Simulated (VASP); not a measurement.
# Al (Fm-3m) in VASP: notebook, part 2 of 2

VASP 6.6.1. The steps go on from the part before.

## Step 3: Relaxation of cell and atoms, PBE+D3(BJ), target pressure 35 GPa, at which the enthalpy is minimised

File INCAR:

```
SYSTEM = Al
PREC     = Accurate       ! precision mode
ENCUT    = 500            ! plane-wave cutoff, eV
EDIFF    = 1E-7           ! SCF threshold, eV
ISMEAR   = -1             ! smearing method
SIGMA    = 0.15           ! smearing width, eV
LREAL    = .FALSE.        ! projectors in reciprocal space
LASPH    = .TRUE.         ! aspherical terms in the spheres
NELM     = 120            ! most SCF steps
ALGO     = Normal         ! electronic algorithm
ISIF     = 3              ! what is computed and relaxed
LWAVE    = .FALSE.        ! write WAVECAR
LCHARG   = .FALSE.        ! write CHGCAR
GGA      = PE             ! functional
IVDW     = 12             ! dispersion correction
IBRION   = 2              ! ionic algorithm
NSW      = 80             ! ionic steps
EDIFFG   = -0.001         ! ionic threshold
PSTRESS  = 350.0        
GGA_COMPAT= .FALSE.      
NELMIN   = 4
```

File KPOINTS:

```
regular mesh
0
G
  20 20 20
  0 0 0
```

File POSCAR:

```
Al
1.0
    0.0000000000      1.8953341081      1.8953341081
    1.8953341081      0.0000000000      1.8953341081
    1.8953341081      1.8953341081      0.0000000000
Al
1
Direct
    0.0000000000      0.0000000000      0.0000000000
```

Potentials or basis: VASP PAW PBE potentials, release 64 (Al).

Command:

```console
$ cat potpaw_PBE.64/Al/POTCAR > POTCAR
$ mpirun -np 1 vasp_std > vasp.out
```

OUTCAR:

```text
SYSTEM = Al
   PREC = Accurate
   ENCUT = 500
   EDIFF = 1E-7
   ISMEAR = -1
   LREAL = .FALSE.
   LASPH = .TRUE.
   NELM = 120
   ISIF = 3
   GGA = PE
   IVDW = 12
   IBRION = 2
   NSW = 80
   EDIFFG = -0.001
   PSTRESS = 350.0
   NELMIN = 4
 IVDW          = 12

 ion  position               nearest neighbor table
   1  0.000  0.000  0.000-

  LATTYP: Found a face centered cubic cell.
 ALAT       =     3.7906682162

  Lattice vectors:

 A1 = (   0.0000000000,   1.8953341081,   1.8953341081)
 A2 = (   1.8953341081,   0.0000000000,   1.8953341081)
 A3 = (   1.8953341081,   1.8953341081,   0.0000000000)

Analysis of symmetry for initial positions (statically):
=====================================================================
 Subroutine PRICEL returns:
 Original cell was already a primitive cell.

 Routine SETGRP: Setting up the symmetry group for a
 face centered cubic supercell.

 Subroutine GETGRP returns: Found 48 space group operations
 (whereof 48 operations were pure point group operations)
 out of a pool of 48 trial point group operations.

The static configuration has the point symmetry O_h .

Analysis of symmetry for dynamics (positions and initial velocities):
=====================================================================
 Subroutine PRICEL returns:
 Original cell was already a primitive cell.

 Routine SETGRP: Setting up the symmetry group for a
 face centered cubic supercell.

 Subroutine GETGRP returns: Found 48 space group operations
 (whereof 48 operations were pure point group operations)
 out of a pool of 48 trial point group operations.

The dynamic configuration has the point symmetry O_h .

 Subroutine INISYM returns: Found 48 space group operations
 (whereof 48 operations are pure point group operations),
 and found     1 'primitive' translations

----------------------------------------------------------------------------------------

                                     Primitive cell

  volume of cell :      13.6172

  direct lattice vectors                    reciprocal lattice vectors
     0.000000000  1.895334108  1.895334108    -0.263805731  0.263805731  0.263805731
     1.895334108  0.000000000  1.895334108     0.263805731 -0.263805731  0.263805731
     1.895334108  1.895334108  0.000000000     0.263805731  0.263805731 -0.263805731

  length of vectors
     2.680407201  2.680407201  2.680407201     0.456924930  0.456924930  0.456924930

  position of ions in fractional coordinates (direct lattice)
     0.000000000  0.000000000  0.000000000

  ion indices of the primitive-cell ions
   primitive index   ion index
                 1           1

----------------------------------------------------------------------------------------

 KPOINTS: regular mesh

Automatic generation of k-mesh.
 Grid dimensions read from file:
 generate k-points for:   20   20   20

 Generating k-lattice:

  Cartesian coordinates                     Fractional coordinates (reciprocal lattice)
    -0.013190287  0.013190287  0.013190287     0.050000000  0.000000000  0.000000000
     0.013190287 -0.013190287  0.013190287     0.000000000  0.050000000  0.000000000
     0.013190287  0.013190287 -0.013190287     0.000000000  0.000000000  0.050000000

  Length of vectors
     0.022846246  0.022846246  0.022846246

  Shift w.r.t. Gamma in fractional coordinates (k-lattice)
     0.000000000  0.000000000  0.000000000

 Subroutine IBZKPT returns following result:
 ===========================================

 Found    256 irreducible k-points:

 Following reciprocal coordinates:
            Coordinates               Weight
  0.000000  0.000000  0.000000      1.000000
  0.050000  0.000000  0.000000      8.000000
  0.100000  0.000000  0.000000      8.000000
  0.150000  0.000000  0.000000      8.000000
  0.200000  0.000000  0.000000      8.000000
  0.250000  0.000000  0.000000      8.000000
[... 16 lines left out ...]
 -0.400000  0.050000  0.000000     24.000000
 -0.350000  0.050000  0.000000     24.000000
 [... further k-points ...]
   k-points           NKPTS =    256   k-points in BZ     NKDIM =    256   number of bands    NBANDS=      5
   number of dos      NEDOS =    301   number of ions     NIONS =      1
   total plane-waves  NPLWV =   8000
   dimension x,y,z NGX =    20 NGY =   20 NGZ =   20
   dimension x,y,z NGXF=    40 NGYF=   40 NGZF=   40
   ions per type =               1
   NGX,Y,Z   is equivalent  to a cutoff of  12.40, 12.40, 12.40 a.u.
   NGXF,Y,Z  is equivalent  to a cutoff of  24.81, 24.81, 24.81 a.u.
 SYSTEM =  Al
   PREC   = accura    normal or accurate (medium, high low for compatibility)
   ISTART =      0    job   : 0-new  1-cont  2-samecut
   ICHARG =      2    charge: 1-file 2-atom 10-const
   ISPIN  =      1    spin polarized calculation?
   LNONCOLLINEAR =      F non collinear calculations
   LSORBIT =      F    spin-orbit coupling
   LASPH  =      T    aspherical Exc in radial PAW
   ENCUT  =  500.0 eV  36.75 Ry    6.06 a.u.   4.89  4.89  4.89*2*pi/ulx,y,z
   NELM   =    120;   NELMIN=  4; NELMDL= -5     # of ELM steps
   EDIFF  = 0.1E-06   stopping-criterion for ELM
   LREAL  =      F    real-space projection
   EDIFFG = -.1E-02   stopping-criterion for IOM
   NSW    =     80    number of steps for IOM
   IBRION =      2    ionic relax: 0-MD 1-quasi-New 2-CG
   NFREE  =      1    steps in history (QN), initial steepest desc. (CG)
   ISIF   =      3    stress and relaxation
   ISYM   =      2    0-nonsym 1-usesym 2-fastsym
   POTIM  = 0.5000    time-step for ionic-motion
   TEBEG  =    0.0;   TEEND  =   0.0 temperature during run
   PSTRESS=  350.0 pullay stress
   NELECT =       3.0000    total number of electrons
   NUPDOWN=      -1.0000    fix difference up-down
   EMIN   =  10.00;   EMAX   =-10.00  energy-range for DOS
   EFERMI =   0.00;   METHOD = LEGACY
   ISMEAR =    -1;   SIGMA  =   0.15  broadening in eV -4-tet -1-fermi 0-gaus
   EFERMI_NEDOS =   21; number of points for ismear=-14 and -15
   IALGO  =     38    algorithm
   IMIX   =      4    mixing-type and parameters
     AMIX     =   0.40;   BMIX     =  1.00
     AMIX_MAG =   1.60;   BMIX_MAG =  1.00
  volume/ion in A,a.u.               =      13.62        91.89
  Fermi-wavevector in a.u.,A,eV,Ry     =   0.988749  1.868465 13.301395  0.977625
  Thomas-Fermi vector in A             =   2.120298
   LORBIT       =      0    0 simple, 1 ext, 2 COOP (PROOUT), +10 PAW based schemes
   GGA     = PE    functional components
   LHFCALC =     F    Hartree Fock is set to
   AEXX    =    0.0000 exact exchange contribution
   IVDW    =    12    specifies the selected vdW correction
   LEPSILON=     F    determine dielectric tensor
   LRPA    =     F    only Hartree local field effects (RPA)
 conjugate gradient relaxation of ions
 non-spin polarized calculation
  energy-cutoff  :      500.00
  volume of cell :       13.62
 maximum number of plane-waves:       360
   NGX =  9   NGY =  9   NGZ =  9

--------------------------------------- Ionic step        1  -------------------------------------------

 number of electron       3.0000000 magnetization

 Free energy of the ion-electron system (eV)
  ---------------------------------------------------
  ext. energy  EPLUGINS =         0.00000000
  ---------------------------------------------------
  free energy    TOTEN  =        -3.58672802 eV

  energy without entropy =       -3.56187400  energy(sigma->0) =       -3.57430101

------------------------ aborting loop because EDIFF is reached ----------------------------------------

 Edisp (eV)   -0.41080

 E8    (eV) :    -0.1843
[... 278 lines left out ...]
--------------------------------------- Ionic step        8  -------------------------------------------

 number of electron       3.0000000 magnetization

 Free energy of the ion-electron system (eV)
  ---------------------------------------------------
  ext. energy  EPLUGINS =         0.00000000
  ---------------------------------------------------
  free energy    TOTEN  =        -3.35731357 eV

  energy without entropy =       -3.33472674  energy(sigma->0) =       -3.34602015

 E-fermi :  11.2473     XC(G=0): -11.2635

 val. band max:       11.2466040174   @ k =  -0.3000   0.2500   0.0000
 cond. band min:      11.2889263771   @ k =  -0.4500   0.3500   0.0500
 fundamental gap:      0.0423223597
 Fermi energy:        11.2472758506

 k-point     1 :       0.0000    0.0000    0.0000
  band No.  band energies     occupation
      1      -1.9474      2.00000
      2      25.5807      0.00000
      3      25.5807      0.00000
      4      25.5807      0.00000
      5      29.4792      0.00000
[... 177 lines left out ...]
 k-point    24 :      -0.3500    0.0500    0.0000
  band No.  band energies     occupation
      1       2.4316      2.00000
      2      10.6546      1.96225
      3      22.3892      0.00000
      4      24.7530      0.00000
      5      26.4654      0.00000

 [... further k-points ...]

------------------------ aborting loop because EDIFF is reached ----------------------------------------

 Edisp (eV)   -0.45105

 E8    (eV) :    -0.2027
[... 28 lines left out ...]
  energy  without entropy=       -3.7857803279  energy(sigma->0) =       -3.79707374

  enthalpy is  TOTEN    =        -1.0893081473 eV   P V=        2.7190590125

 reached required accuracy - stopping structural energy minimisation
```

Run time: 84 s. Hardware: 1 thread of Intel Xeon 8481C, shared host; peak memory 0.14 GiB.

What came out:

| Property | Result |
| --- | --- |
| Free energy | -3.8084 eV |
| Relaxed volume | 12.45 Å³/atom |
| Relaxed cell | a = 2.601 Å, b = 2.601 Å, c = 2.601 Å, α = 60.00°, β = 60.00°, γ = 60.00° |
| Space group after relaxing (to 0.1 Å) | Fm-3m (No. 225) |
| Energy change on relaxing (the run minimises the enthalpy) | +189.2 meV/atom |
| Ionic steps | 8 |
| Pressure after relaxing | 35.0 GPa |
| Band gap on the k mesh | zero (an odd number of electrons rules out a gap without spin polarisation) |
| Dispersion energy per atom | -0.451 eV |

The path:
| step | energy change (eV) | largest force (eV/Å) | pressure (GPa) | volume (Å³) |
| --- | --- | --- | --- | --- |
| 1 | 0.0000 | 0.0000 | 17.98 | 13.62 |
| 2 | 0.6614 | 0.0000 | 69.94 | 10.96 |
| 3 | 0.1813 | 0.0000 | 34.36 | 12.48 |
| 4 | 0.1883 | 0.0000 | 34.93 | 12.45 |
| 5 | 0.1933 | 0.0000 | 35.33 | 12.43 |
| 6 | 0.1842 | 0.0000 | 34.60 | 12.47 |
| 7 | 0.1893 | 0.0000 | 35.01 | 12.45 |
| 8 | 0.1892 | 0.0000 | 35.00 | 12.45 |

Final structure:
```
Al
1.0
     0.00000    1.83940    1.83940
     1.83940    0.00000    1.83940
     1.83940    1.83940    0.00000
Al
1
Direct
  0.00000 0.00000 0.00000
```

Caveat: the cell is relaxed towards a set pressure, so the run minimises the enthalpy, not the energy.

The gap in the log of VASP goes by the Fermi energy; the results here count the filled bands.